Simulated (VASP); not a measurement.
# MnH4 in VASP: further runs

MnH4 is run at these levels: PBE; tasks: single point.

Everything below comes from runs of VASP 6.6.1. Logs are shortened: lines on timing, memory, paths and dates and some standing lists are left out, and cuts for length are marked.

### 1 The cell of the first run

The typed cell holds 5 atoms: a = 3.472 Å, b = 3.472 Å, c = 3.472 Å, α = 109.47°, β = 109.47°, γ = 109.47°.

The cell was generated, and may not be a known phase.

### 2 Single point, PBE, collinear spin, ferromagnetic start

INCAR reads:

```
  PREC = Accurate
  ENCUT = 500
  EDIFF = 1E-6
  ISMEAR = 0
  SIGMA = 0.15
  LREAL = F
  LASPH = T
  NELM = 200
  ALGO = Normal
  ISIF = 2
  LWAVE = F
  LCHARG = T
  ISPIN = 2
  MAGMOM = 4 0 0 0 0
  LORBIT = 11
  LMAXMIX = 4
  GGA = PE
  LELF = T
  LVHAR = T
  NBANDS = 20
  GGA_COMPAT = F
```

KPOINTS reads:

```
regular mesh
0
Gamma
  4 4 4
```

POSCAR reads:

```
MnH4
1.0
   -2.0043082544      2.0043082544      2.0043082544
    2.0043082544     -2.0043082544      2.0043082544
    2.0043082544      2.0043082544     -2.0043082544
Mn H
1 4
Direct
    0.0000000000      0.0000000000      0.0000000000
    0.0000000000      0.4999117907      0.0000000000
    0.5000882093      0.5000882093      0.5000882093
    0.0000000000      0.0000000000      0.4999117907
    0.4999117907      0.0000000000      0.0000000000
```

Potentials or basis: VASP PAW PBE potentials, release 64 (Mn_pv, H).

Run with:

```bash
> cat potpaw_PBE.64/Mn_pv/POTCAR potpaw_PBE.64/H/POTCAR > POTCAR
> mpirun -np 1 vasp_std > vasp.out
```

OUTCAR:

```text
PREC = Accurate
   ENCUT = 500
   EDIFF = 1E-6
   ISMEAR = 0
   LREAL = F
   LASPH = T
   NELM = 200
   ISIF = 2
   ISPIN = 2
   LORBIT = 11
   GGA = PE

 ion  position               nearest neighbor table
   1  0.000  0.000  0.000-   2 1.74   3 1.74   4 1.74   5 1.74   3 1.74   4 1.74   2 1.74   5 1.74

   2  0.000  0.500  0.000-   1 1.74   1 1.74
   3  0.500  0.500  0.500-   1 1.74   1 1.74
   4  0.000  0.000  0.500-   1 1.74   1 1.74
   5  0.500  0.000  0.000-   1 1.74   1 1.74

  LATTYP: Found a body centered cubic cell.
 ALAT       =     4.0086165088

  Lattice vectors:

 A1 = (  -2.0043082544,   2.0043082544,   2.0043082544)
 A2 = (   2.0043082544,  -2.0043082544,   2.0043082544)
 A3 = (   2.0043082544,   2.0043082544,  -2.0043082544)

Analysis of symmetry for initial positions (statically):
=====================================================================
 Subroutine PRICEL returns:
 Original cell was already a primitive cell.

 Routine SETGRP: Setting up the symmetry group for a
 body centered cubic supercell.

 Subroutine GETGRP returns: Found 24 space group operations
 (whereof 24 operations were pure point group operations)
 out of a pool of 48 trial point group operations.

The static configuration has the point symmetry T_d .

Analysis of symmetry for dynamics (positions and initial velocities):
=====================================================================
 Subroutine PRICEL returns:
 Original cell was already a primitive cell.

 Routine SETGRP: Setting up the symmetry group for a
 body centered cubic supercell.

 Subroutine GETGRP returns: Found 24 space group operations
 (whereof 24 operations were pure point group operations)
 out of a pool of 48 trial point group operations.

The dynamic configuration has the point symmetry T_d .

Analysis of structural, dynamic, and magnetic symmetry:
=====================================================================
 Subroutine PRICEL returns:
 Original cell was already a primitive cell.

 Routine SETGRP: Setting up the symmetry group for a
 body centered cubic supercell.

 Subroutine GETGRP returns: Found 24 space group operations
 (whereof 24 operations were pure point group operations)
 out of a pool of 48 trial point group operations.

The overall configuration has the point symmetry T_d .

 Subroutine INISYM returns: Found 24 space group operations
 (whereof 24 operations are pure point group operations),
 and found     1 'primitive' translations

----------------------------------------------------------------------------------------

                                     Primitive cell

  volume of cell :      32.2072

  direct lattice vectors                    reciprocal lattice vectors
    -2.004308254  2.004308254  2.004308254     0.000000000  0.249462626  0.249462626
     2.004308254 -2.004308254  2.004308254     0.249462626  0.000000000  0.249462626
     2.004308254  2.004308254 -2.004308254     0.249462626  0.249462626  0.000000000

  length of vectors
     3.471563731  3.471563731  3.471563731     0.352793429  0.352793429  0.352793429

  position of ions in fractional coordinates (direct lattice)
     0.000000000  0.000000000  0.000000000
     0.000000000  0.499911791  0.000000000
     0.500088209  0.500088209  0.500088209
     0.000000000  0.000000000  0.499911791
     0.499911791  0.000000000  0.000000000

  ion indices of the primitive-cell ions
   primitive index   ion index
                 1           1
                 2           2
                 3           3
                 4           4
                 5           5

----------------------------------------------------------------------------------------

 KPOINTS: regular mesh

Automatic generation of k-mesh.
 Grid dimensions read from file:
 generate k-points for:    4    4    4

 Generating k-lattice:

  Cartesian coordinates                     Fractional coordinates (reciprocal lattice)
     0.000000000  0.062365656  0.062365656     0.250000000  0.000000000  0.000000000
     0.062365656  0.000000000  0.062365656     0.000000000  0.250000000  0.000000000
     0.062365656  0.062365656  0.000000000     0.000000000  0.000000000  0.250000000

  Length of vectors
     0.088198357  0.088198357  0.088198357

  Shift w.r.t. Gamma in fractional coordinates (k-lattice)
     0.000000000  0.000000000  0.000000000

 Subroutine IBZKPT returns following result:
 ===========================================

 Found      8 irreducible k-points:

 Following reciprocal coordinates:
            Coordinates               Weight
  0.000000  0.000000  0.000000      1.000000
  0.250000  0.000000  0.000000     12.000000
  0.500000  0.000000  0.000000      6.000000
  0.250000  0.250000  0.000000     24.000000
  0.250000  0.250000  0.250000      2.000000
 -0.250000  0.250000  0.250000      6.000000
  0.500000  0.500000  0.250000     12.000000
  0.500000  0.500000  0.500000      1.000000
   k-points           NKPTS =      8   k-points in BZ     NKDIM =      8   number of bands    NBANDS=     20
   number of dos      NEDOS =    301   number of ions     NIONS =      5
   total plane-waves  NPLWV =  21952
   dimension x,y,z NGX =    28 NGY =   28 NGZ =   28
   dimension x,y,z NGXF=    56 NGYF=   56 NGZF=   56
   ions per type =               1   4
   NGX,Y,Z   is equivalent  to a cutoff of  13.41, 13.41, 13.41 a.u.
   NGXF,Y,Z  is equivalent  to a cutoff of  26.82, 26.82, 26.82 a.u.
 SYSTEM =  unknown system
   PREC   = accura    normal or accurate (medium, high low for compatibility)
   ISTART =      0    job   : 0-new  1-cont  2-samecut
   ICHARG =      2    charge: 1-file 2-atom 10-const
   ISPIN  =      2    spin polarized calculation?
   LNONCOLLINEAR =      F non collinear calculations
   LSORBIT =      F    spin-orbit coupling
   LASPH  =      T    aspherical Exc in radial PAW
   ENCUT  =  500.0 eV  36.75 Ry    6.06 a.u.   6.33  6.33  6.33*2*pi/ulx,y,z
   NELM   =    200;   NELMIN=  2; NELMDL= -5     # of ELM steps
   EDIFF  = 0.1E-05   stopping-criterion for ELM
   LREAL  =      F    real-space projection
   EDIFFG = 0.1E-04   stopping-criterion for IOM
   NSW    =      0    number of steps for IOM
   IBRION =     -1    ionic relax: 0-MD 1-quasi-New 2-CG
   NFREE  =      0    steps in history (QN), initial steepest desc. (CG)
   ISIF   =      2    stress and relaxation
   ISYM   =      2    0-nonsym 1-usesym 2-fastsym
   POTIM  = 0.5000    time-step for ionic-motion
   TEBEG  =    0.0;   TEEND  =   0.0 temperature during run
   PSTRESS=    0.0 pullay stress
   NELECT =      17.0000    total number of electrons
   NUPDOWN=      -1.0000    fix difference up-down
   EMIN   =  10.00;   EMAX   =-10.00  energy-range for DOS
   EFERMI =   0.00;   METHOD = LEGACY
   ISMEAR =     0;   SIGMA  =   0.15  broadening in eV -4-tet -1-fermi 0-gaus
   EFERMI_NEDOS =   21; number of points for ismear=-14 and -15
   IALGO  =     38    algorithm
   IMIX   =      4    mixing-type and parameters
     AMIX     =   0.40;   BMIX     =  1.00
     AMIX_MAG =   1.60;   BMIX_MAG =  1.00
  volume/ion in A,a.u.               =       6.44        43.47
  Fermi-wavevector in a.u.,A,eV,Ry     =   1.323041  2.500185 23.816147  1.750437
  Thomas-Fermi vector in A             =   2.452678
   LORBIT       =     11    0 simple, 1 ext, 2 COOP (PROOUT), +10 PAW based schemes
   GGA     = PE    functional components
   LHFCALC =     F    Hartree Fock is set to
   AEXX    =    0.0000 exact exchange contribution
   IVDW    =     0    specifies the selected vdW correction
   LEPSILON=     F    determine dielectric tensor
   LRPA    =     F    only Hartree local field effects (RPA)
 spin polarized calculation
 Gauss-broadening in eV      SIGMA  =   0.15
  energy-cutoff  :      500.00
  volume of cell :       32.21
 maximum number of plane-waves:       856
 NGX is ok and might be reduce to    28
   NGX = 13   NGY = 13   NGZ = 13

 number of electron      16.9999993 magnetization       2.8975472

 Free energy of the ion-electron system (eV)
  ---------------------------------------------------
  ext. energy  EPLUGINS =         0.00000000
  ---------------------------------------------------
  free energy    TOTEN  =       -20.49996097 eV

  energy without entropy =      -20.47688753  energy(sigma->0) =      -20.48842425

 E-fermi :   2.7855     XC(G=0): -10.3170

 val. band max:        2.7829119387   @ k =   0.5000   0.5000   0.2500
 cond. band min:       2.9333531834   @ k =  -0.2500   0.2500   0.2500
 fundamental gap:      0.1504412446
 Fermi energy:         2.7855027342

 spin component 1

 k-point     1 :       0.0000    0.0000    0.0000
  band No.  band energies     occupation
      1     -47.3081      1.00000
      2     -47.3080      1.00000
      3     -47.3080      1.00000
      4      -7.1970      1.00000
      5      -1.6906      1.00000
      6      -1.6906      1.00000
[... 160 lines left out ...]
      6      -0.8350      1.00000
[... 12 lines left out ...]
     19      25.1515      0.00000
     20      25.1515      0.00000
 Fermi energy:         2.7855027342

 spin component 2

 k-point     1 :       0.0000    0.0000    0.0000
  band No.  band energies     occupation
      1     -44.1270      1.00000
      2     -44.1270      1.00000
      3     -44.1270      1.00000
      4      -7.0521      1.00000
      5      -0.4022      1.00000
      6      -0.4022      1.00000
[... 173 lines left out ...]
     19      26.0503      0.00000
     20      26.0503      0.00000

------------------------ aborting loop because EDIFF is reached ----------------------------------------

  FORCE on cell =-STRESS in cart. coord.  units (eV):
  Direction    XX          YY          ZZ          XY          YZ          ZX
  --------------------------------------------------------------------------------------
  -------------------------------------------------------------------------------------
  Total       -0.1150240     -0.1150240     -0.1150240     -0.0000000     -0.0000000      0.0000000
  in kB       -5.7219702     -5.7219702     -5.7219702     -0.0000000     -0.0000000      0.0000000
  external PRESSURE =      -5.7219702 kB  Pullay stress =       0.0000000 kB

 VOLUME and BASIS-vectors are now :
 -----------------------------------------------------------------------------
  energy-cutoff  :      500.00
  volume of cell :       32.21
      direct lattice vectors                 reciprocal lattice vectors
    -2.004308254  2.004308254  2.004308254     0.000000000  0.249462626  0.249462626
     2.004308254 -2.004308254  2.004308254     0.249462626  0.000000000  0.249462626
     2.004308254  2.004308254 -2.004308254     0.249462626  0.249462626  0.000000000

 POSITION                                       TOTAL-FORCE (eV/Angst)
 -----------------------------------------------------------------------------------
      0.00000      0.00000      0.00000         0.000000     -0.000000     -0.000000
      1.00198     -1.00198      1.00198         0.001068     -0.001068      0.001068
      1.00233      1.00233      1.00233        -0.001068     -0.001068     -0.001068
      1.00198      1.00198     -1.00198         0.001068      0.001068     -0.001068
     -1.00198      1.00198      1.00198        -0.001068      0.001068      0.001068
 -----------------------------------------------------------------------------------
    total drift:                               -0.000000     -0.000000     -0.000000

  FREE ENERGIE OF THE ION-ELECTRON SYSTEM (eV)
  ---------------------------------------------------
  free  energy   TOTEN  =       -20.4999609746 eV

  energy  without entropy=      -20.4768875322  energy(sigma->0) =      -20.48842425

 total charge

# of ion       s       p       d       tot
------------------------------------------
    1        0.356   6.342   4.986  11.684
    2        0.528   0.013   0.000   0.541
    3        0.528   0.013   0.000   0.541
    4        0.528   0.013   0.000   0.541
    5        0.528   0.013   0.000   0.541
--------------------------------------------------
tot          2.470   6.392   4.986  13.848

 magnetization (x)

# of ion       s       p       d       tot
------------------------------------------
    1        0.051   0.014   2.929   2.995
    2       -0.042   0.004   0.000  -0.038
    3       -0.042   0.004   0.000  -0.038
    4       -0.042   0.004   0.000  -0.038
    5       -0.042   0.004   0.000  -0.038
--------------------------------------------------
tot         -0.116   0.031   2.929   2.844
```

Wall time 35 s (1 thread of Intel Xeon 8259CL, shared host); peak memory 0.14 GiB.

What came out:

| Quantity | Value |
| --- | --- |
| Free energy | -20.5000 eV |
| Pressure | -0.6 GPa |
| Net moment | 2.90 μB per cell |
| Site moments | Mn +3.00; H -0.04 μB |
| Valence electrons inside the program's atomic spheres | Mn 11.68; H 0.54 |

Caveat: the k points lie up to 0.55 Å⁻¹ apart.

[end of part 1 of 2]
